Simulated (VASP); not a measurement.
# HfSeS in VASP: single point with PBE-based screened hybrid

Aim: the single point of HfSeS with PBE-based screened hybrid.

All numbers are computed with VASP 6.6.1; they aren't measurements. Logs are shortened: lines on timing, memory, paths and dates and some standing lists are left out, and cuts for length are marked.

## Step 1: The cell of the first run

The cell holds a slab with vacuum, 3 atoms: a = 3.710 Å, b = 3.710 Å, c = 30.619 Å, α = 90.00°, β = 90.00°, γ = 120.00°.

## Step 2: Single point, PBE-based screened hybrid

POSCAR reads:

```
HfSeS
1.0
    3.7102804662      0.0000000000      0.0000000000
   -1.8551402331      3.2131971389      0.0000000000
    0.0000000000      0.0000000000     30.6188255920
Hf S Se
1 1 1
Direct
    0.0000000000      0.0000000000      0.2963609552
    0.3333333333      0.6666666667      0.3413978378
    0.6666666667      0.3333333333      0.2440516448
```

INCAR.step1 reads:

```
SYSTEM = HfSeS
ALGO = Normal
DIPOL = 0.5 0.5 0.294
EDIFF = 1E-5
ENCUT = 400
GGA = PE
GGA_COMPAT = .FALSE.
IDIPOL = 3
ISIF = 2
ISMEAR = 0
LASPH = .TRUE.
LCHARG = .FALSE.
LDIPOL = .TRUE.
LREAL = .FALSE.
LWAVE = .TRUE.
NBANDS = 18
NELM = 120
NELMDL = -8
PREC = Accurate
SIGMA = 0.01
```

INCAR.step2 reads:

```
SYSTEM = HfSeS
AEXX = 0.4
ALGO = Normal
DIPOL = 0.5 0.5 0.294
EDIFF = 1E-6
ENCUT = 400
GGA = PE
GGA_COMPAT = .FALSE.
HFSCREEN = 0.2078
IDIPOL = 3
ISIF = 2
ISMEAR = 0
ISTART = 1
LASPH = .TRUE.
LCHARG = .FALSE.
LDIPOL = .TRUE.
LHFCALC = .TRUE.
LREAL = .FALSE.
LWAVE = .FALSE.
NBANDS = 18
NELM = 120
PREC = Accurate
PRECFOCK = Normal
SIGMA = 0.01
```

KPOINTS reads:

```
k-points
0
G
  6 6 1
  0 0 0
```

Potentials or basis: VASP PAW PBE potentials, release 64 (Hf_pv, S, Se).

Run with:

```bash
cat potpaw_PBE.64/Hf_pv/POTCAR potpaw_PBE.64/S/POTCAR potpaw_PBE.64/Se/POTCAR > POTCAR
cp INCAR.step1 INCAR
mpirun -np 1 vasp_std > vasp.out
cp INCAR.step2 INCAR
mpirun -np 1 vasp_std > vasp.out
```

OUTCAR:

```text
SYSTEM = HfSeS
   AEXX = 0.4
   EDIFF = 1E-6
   ENCUT = 400
   GGA = PE
   HFSCREEN = 0.2078
   ISIF = 2
   ISMEAR = 0
   ISTART = 1
   LASPH = .TRUE.
   LHFCALC = .TRUE.
   LREAL = .FALSE.
   NELM = 120
   PREC = Accurate
   PRECFOCK = Normal

 ion  position               nearest neighbor table
   1  0.000  0.000  0.296-   2 2.55   2 2.55   2 2.55   3 2.67   3 2.67   3 2.67
   2  0.333  0.667  0.341-   1 2.55   1 2.55   1 2.55
   3  0.667  0.333  0.244-   1 2.67   1 2.67   1 2.67

  LATTYP: Found a hexagonal cell.
 ALAT       =     3.7102804662
 C/A-ratio  =     8.2524288584

  Lattice vectors:

 A1 = (   3.7102804662,   0.0000000000,   0.0000000000)
 A2 = (  -1.8551402331,   3.2131971389,   0.0000000000)
 A3 = (   0.0000000000,   0.0000000000,  30.6188255920)

Analysis of symmetry for initial positions (statically):
=====================================================================
 Subroutine PRICEL returns:
 Original cell was already a primitive cell.

 Routine SETGRP: Setting up the symmetry group for a
 hexagonal supercell.

 Subroutine GETGRP returns: Found  6 space group operations
 (whereof  6 operations were pure point group operations)
 out of a pool of 24 trial point group operations.

The static configuration has the point symmetry C_3v.

Analysis of symmetry for dynamics (positions and initial velocities):
=====================================================================
 Subroutine PRICEL returns:
 Original cell was already a primitive cell.

 Routine SETGRP: Setting up the symmetry group for a
 hexagonal supercell.

 Subroutine GETGRP returns: Found  6 space group operations
 (whereof  6 operations were pure point group operations)
 out of a pool of 24 trial point group operations.

The dynamic configuration has the point symmetry C_3v.

 Subroutine INISYM returns: Found  6 space group operations
 (whereof  6 operations are pure point group operations),
 and found     1 'primitive' translations

----------------------------------------------------------------------------------------

                                     Primitive cell

  volume of cell :     365.0334

  direct lattice vectors                    reciprocal lattice vectors
     3.710280466  0.000000000  0.000000000     0.269521404  0.155608255  0.000000000
    -1.855140233  3.213197139  0.000000000     0.000000000  0.311216510  0.000000000
     0.000000000  0.000000000 30.618825592     0.000000000  0.000000000  0.032659646

  length of vectors
     3.710280466  3.710280466 30.618825592     0.311216510  0.311216510  0.032659646

  position of ions in fractional coordinates (direct lattice)
     0.000000000  0.000000000  0.296360955
     0.333333333  0.666666667  0.341397838
     0.666666667  0.333333333  0.244051645

  ion indices of the primitive-cell ions
   primitive index   ion index
                 1           1
                 2           2
                 3           3

----------------------------------------------------------------------------------------

 KPOINTS: k-points

Automatic generation of k-mesh.
 Grid dimensions read from file:
 generate k-points for:    6    6    1

 Generating k-lattice:

  Cartesian coordinates                     Fractional coordinates (reciprocal lattice)
     0.044920234  0.025934709  0.000000000     0.166666667  0.000000000  0.000000000
     0.000000000  0.051869418  0.000000000     0.000000000  0.166666667  0.000000000
     0.000000000  0.000000000  0.032659646     0.000000000  0.000000000  1.000000000

  Length of vectors
     0.051869418  0.051869418  0.032659646

  Shift w.r.t. Gamma in fractional coordinates (k-lattice)
     0.000000000  0.000000000  0.000000000

 Subroutine IBZKPT returns following result:
 ===========================================

 Found      7 irreducible k-points:

 Following reciprocal coordinates:
            Coordinates               Weight
  0.000000  0.000000  0.000000      1.000000
  0.166667  0.000000  0.000000      6.000000
  0.333333  0.000000  0.000000      6.000000
  0.500000  0.000000  0.000000      3.000000
  0.166667  0.166667  0.000000      6.000000
  0.333333  0.166667  0.000000     12.000000
  0.333333  0.333333  0.000000      2.000000
   k-points           NKPTS =      7   k-points in BZ     NKDIM =     36   number of bands    NBANDS=     18
   number of dos      NEDOS =    301   number of ions     NIONS =      3
   total plane-waves  NPLWV = 115200
   dimension x,y,z NGX =    24 NGY =   24 NGZ =  200
   dimension x,y,z NGXF=    48 NGYF=   48 NGZF=  400
   ions per type =               1   1   1
   NGX,Y,Z   is equivalent  to a cutoff of  10.75, 10.75, 10.86 a.u.
   NGXF,Y,Z  is equivalent  to a cutoff of  21.51, 21.51, 21.72 a.u.
 SYSTEM =  HfSeS
   PREC   = accura    normal or accurate (medium, high low for compatibility)
   ISTART =      1    job   : 0-new  1-cont  2-samecut
   ICHARG =      0    charge: 1-file 2-atom 10-const
   ISPIN  =      1    spin polarized calculation?
   LNONCOLLINEAR =      F non collinear calculations
   LSORBIT =      F    spin-orbit coupling
   LASPH  =      T    aspherical Exc in radial PAW
   ENCUT  =  400.0 eV  29.40 Ry    5.42 a.u.   6.05  6.05 49.93*2*pi/ulx,y,z
   NELM   =    120;   NELMIN=  2; NELMDL=  0     # of ELM steps
   EDIFF  = 0.1E-05   stopping-criterion for ELM
   LREAL  =      F    real-space projection
   EDIFFG = 0.1E-04   stopping-criterion for IOM
   NSW    =      0    number of steps for IOM
   IBRION =     -1    ionic relax: 0-MD 1-quasi-New 2-CG
   NFREE  =      0    steps in history (QN), initial steepest desc. (CG)
   ISIF   =      2    stress and relaxation
   ISYM   =      3    0-nonsym 1-usesym 2-fastsym
   POTIM  = 0.5000    time-step for ionic-motion
   TEBEG  =    0.0;   TEEND  =   0.0 temperature during run
   PSTRESS=    0.0 pullay stress
   NELECT =      22.0000    total number of electrons
   NUPDOWN=      -1.0000    fix difference up-down
   EMIN   =  10.00;   EMAX   =-10.00  energy-range for DOS
   EFERMI =   0.00;   METHOD = LEGACY
   ISMEAR =     0;   SIGMA  =   0.01  broadening in eV -4-tet -1-fermi 0-gaus
   EFERMI_NEDOS =   21; number of points for ismear=-14 and -15
   IALGO  =     38    algorithm
   IMIX   =      1    mixing-type and parameters
     AMIX     =   0.40;   BMIX     =  1.00
     AMIX_MAG =   1.60;   BMIX_MAG =  1.00
  volume/ion in A,a.u.               =     121.68       821.12
  Fermi-wavevector in a.u.,A,eV,Ry     =   0.641857  1.212934  5.605331  0.411980
  Thomas-Fermi vector in A             =   1.708335
   LORBIT       =      0    0 simple, 1 ext, 2 COOP (PROOUT), +10 PAW based schemes
   GGA     = PE    functional components
   LHFCALC =     T    Hartree Fock is set to
   PRECFOCK=normal    Normal, Fast or Accurate (Low or Medium for compatibility)
   ENCUT4O =  -1.0   cutoff for four orbital integrals eV
   NKREDX  =     1    reduce k-point grid by
   NKREDY  =     1    reduce k-point grid by
   NKREDZ  =     1    reduce k-point grid by
   AEXX    =    0.4000 exact exchange contribution
   HFSCREEN=    0.2078 screening length (either q_TF or 0.3 A-1)
   HFSCREENC=   0.2078 screening length for correlation (either q_TF or 0.3 A-1)
   ENCUTFOCK=  -1.0 apply spherical cutoff to Coloumb kernel
   IVDW    =     0    specifies the selected vdW correction
   LEPSILON=     F    determine dielectric tensor
   LRPA    =     F    only Hartree local field effects (RPA)
 non-spin polarized calculation
 Gauss-broadening in eV      SIGMA  =   0.01
  energy-cutoff  :      400.00
  volume of cell :      365.03
 maximum number of plane-waves:      6690
  NGX = 20; NGY = 20; NGZ =160

 number of electron      21.9999995 magnetization

 dipolmoment           0.000000      0.000000     -0.001839 electrons x Angstroem

 Free energy of the ion-electron system (eV)
  ---------------------------------------------------
  ext. energy  EPLUGINS =         0.00000000
  ---------------------------------------------------
  free energy    TOTEN  =       -28.28418638 eV

  energy without entropy =      -28.28418638  energy(sigma->0) =      -28.28418638

 E-fermi :  -4.8494     XC(G=0):  -1.6086

 val. band max:       -4.9627628689   @ k =   0.0000   0.0000   0.0000
 cond. band min:      -2.8543764576   @ k =   0.5000   0.0000   0.0000
 fundamental gap:      2.1083864113
 Fermi energy:        -4.8493590415

 k-point     1 :       0.0000    0.0000    0.0000
  band No.  band energies     occupation
      1     -39.4320      2.00000
      2     -39.3149      2.00000
      3     -39.3149      2.00000
      4     -20.3023      2.00000
      5     -18.7678      2.00000
      6      -9.9751      2.00000
[... 10 lines left out ...]
     17       1.8857      0.00000
     18       1.9170      0.00000

 k-point     2 :       0.1667    0.0000    0.0000
  band No.  band energies     occupation
      1     -39.4223      2.00000
      2     -39.3672      2.00000
      3     -39.3270      2.00000
      4     -19.9789      2.00000
      5     -18.7589      2.00000
      6      -9.6263      2.00000
[... 10 lines left out ...]
     17       1.8732      0.00000
     18       2.1603      0.00000

 k-point     3 :       0.3333    0.0000    0.0000
  band No.  band energies     occupation
      1     -39.4704      2.00000
      2     -39.4028      2.00000
      3     -39.3509      2.00000
      4     -19.3299      2.00000
      5     -18.6516      2.00000
      6      -9.9514      2.00000
[... 10 lines left out ...]
     17       2.4781      0.00000
     18       3.3048      0.00000

 k-point     4 :       0.5000    0.0000    0.0000
  band No.  band energies     occupation
      1     -39.5211      2.00000
      2     -39.3932      2.00000
      3     -39.3627      2.00000
      4     -19.1182      2.00000
      5     -18.4113      2.00000
      6     -10.7506      2.00000
[... 10 lines left out ...]
     17       2.4781      0.00000
     18       3.3977      0.00000

 k-point     5 :       0.1667    0.1667    0.0000
  band No.  band energies     occupation
      1     -39.4349      2.00000
      2     -39.4080      2.00000
      3     -39.3548      2.00000
      4     -19.4724      2.00000
      5     -18.7156      2.00000
      6      -9.4584      2.00000
[... 10 lines left out ...]
     17       2.7856      0.00000
     18       3.0465      0.00000

 k-point     6 :       0.3333    0.1667    0.0000
  band No.  band energies     occupation
      1     -39.4946      2.00000
      2     -39.3942      2.00000
      3     -39.3891      2.00000
      4     -19.0584      2.00000
      5     -18.4881      2.00000
      6     -10.2223      2.00000
[... 10 lines left out ...]
     17       3.2486      0.00000
     18       3.8750      0.00000

 k-point     7 :       0.3333    0.3333    0.0000
  band No.  band energies     occupation
      1     -39.4615      2.00000
      2     -39.4545      2.00000
      3     -39.3891      2.00000
      4     -18.9315      2.00000
      5     -18.3882      2.00000
      6      -9.6577      2.00000
[... 10 lines left out ...]
     17       3.9794      0.00000
     18       4.9536      0.00000

------------------------ aborting loop because EDIFF is reached ----------------------------------------

 vacuum level on the upper side and lower side of the slab       (xc-potential included)        -0.012         0.015

  FORCE on cell =-STRESS in cart. coord.  units (eV):
  Direction    XX          YY          ZZ          XY          YZ          ZX
  --------------------------------------------------------------------------------------
  -------------------------------------------------------------------------------------
  Total       -0.8925100     -0.8925100     -0.8719493     -0.0000000      0.0000000      0.0000000
  in kB       -3.9173378     -3.9173378     -3.8270946     -0.0000000      0.0000000      0.0000000
  external PRESSURE =      -3.8872567 kB  Pullay stress =       0.0000000 kB

 VOLUME and BASIS-vectors are now :
 -----------------------------------------------------------------------------
  energy-cutoff  :      400.00
  volume of cell :      365.03
      direct lattice vectors                 reciprocal lattice vectors
     3.710280466  0.000000000  0.000000000     0.269521404  0.155608255  0.000000000
    -1.855140233  3.213197139  0.000000000     0.000000000  0.311216510  0.000000000
     0.000000000  0.000000000 30.618825592     0.000000000  0.000000000  0.032659646

 POSITION                                       TOTAL-FORCE (eV/Angst)
 -----------------------------------------------------------------------------------
      0.00000      0.00000      9.07422         0.000000      0.000000     -0.112419
     -0.00000      2.14213     10.45320         0.000000      0.000000     -0.211231
      1.85514      1.07107      7.47257        -0.000000      0.000000      0.323650
 -----------------------------------------------------------------------------------
    total drift:                               -0.000001      0.000000     -0.000154

  FREE ENERGIE OF THE ION-ELECTRON SYSTEM (eV)
  ---------------------------------------------------
  free  energy   TOTEN  =       -28.2841863812 eV

  energy  without entropy=      -28.2841863812  energy(sigma->0) =      -28.28418638

 vacuum level on the upper side and lower side of the slab         1.757         1.786
```

It took 25 min on 1 thread of AMD EPYC 7R13 (Zen 3), shared host; peak memory 0.47 GiB.

What came out:

| Property | Result |
| --- | --- |
| Free energy | -28.2842 eV |
| Largest force | 0.324 eV/Å |
| Band gap on the k mesh | 2.11 eV, indirect (least direct gap 3.02 eV) |

Forces in eV/Å, atoms in the order of the input:
```
Hf   0.000  0.000 -0.112
S    0.000  0.000 -0.211
Se   0.000  0.000  0.324
```

Caveat: the PAW data sets were made with another functional, which shifts forces and pressure a little; spin-orbit coupling is left out, which moves the levels of the heavy elements.
